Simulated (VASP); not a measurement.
## ZrOs3: single point with LDA

ZrOs3:

```
Zr Os
1.0
     3.97175   -0.42502   -0.42502
    -0.42502    3.97175   -0.42502
    -0.42502   -0.42502    3.97175
Zr Os
1 3
Direct
  0.00000 0.00000 0.00000
  0.50000 0.50000 0.00000
  0.50000 0.00000 0.50000
  0.00000 0.50000 0.50000
```

This cell differs from its parent crystal: ratio of the length along [111] to the lengths across it x 0.71, volume and fractional coordinates fixed.

```yaml
Program: VASP 6.6.1
Task: single point
Functional: LDA
Potentials_or_basis: VASP PAW LDA potentials, release 64 (Zr_sv, Os)
Cutoff: 520 eV
k_mesh: 14 × 14 × 14
Occupations: gaussian, width 0.15 eV
Spin: no spin polarisation
Dipole_correction: no
Further_INCAR_settings: ALGO = Fast; EDIFF = 1e-06; NBANDS = 26
```

- Pressure: 25.4 GPa
- Band gap on the k mesh: zero (bands 18 and 19 overlap by 2.78 eV)

Stress tensor (GPa, compression positive):
```
25.41 15.04 15.04
15.04 25.41 15.04
15.04 15.04 25.41
```

Levels at points of the mesh, in eV from the Fermi level:
| k point | band 16 | band 17 | band 18 | band 19 | band 20 | band 21 |
| --- | --- | --- | --- | --- | --- | --- |
| (0.00, 0.00, 0.00) | 0.77 | 0.99 | 1.11 | 1.11 | 3.09 | 3.09 |
| (0.50, 0.00, 0.00) | -2.01 | -1.85 | -1.43 | 0.28 | 0.58 | 0.88 |
| (0.50, 0.50, 0.00) | -2.39 | -1.91 | -1.27 | -0.62 | -0.07 | 0.18 |
| (0.50, 0.50, 0.50) | -0.16 | -0.16 | 0.30 | 0.30 | 0.67 | 0.67 |

It took 5.5 min on 1 thread of AMD EPYC 9R45 96-Core Processor (Zen 5), on a shared host, peak memory 0.44 GiB.

Caveat: the cell stands under pressure; spin-orbit coupling is left out, which moves the levels of the heavy elements.
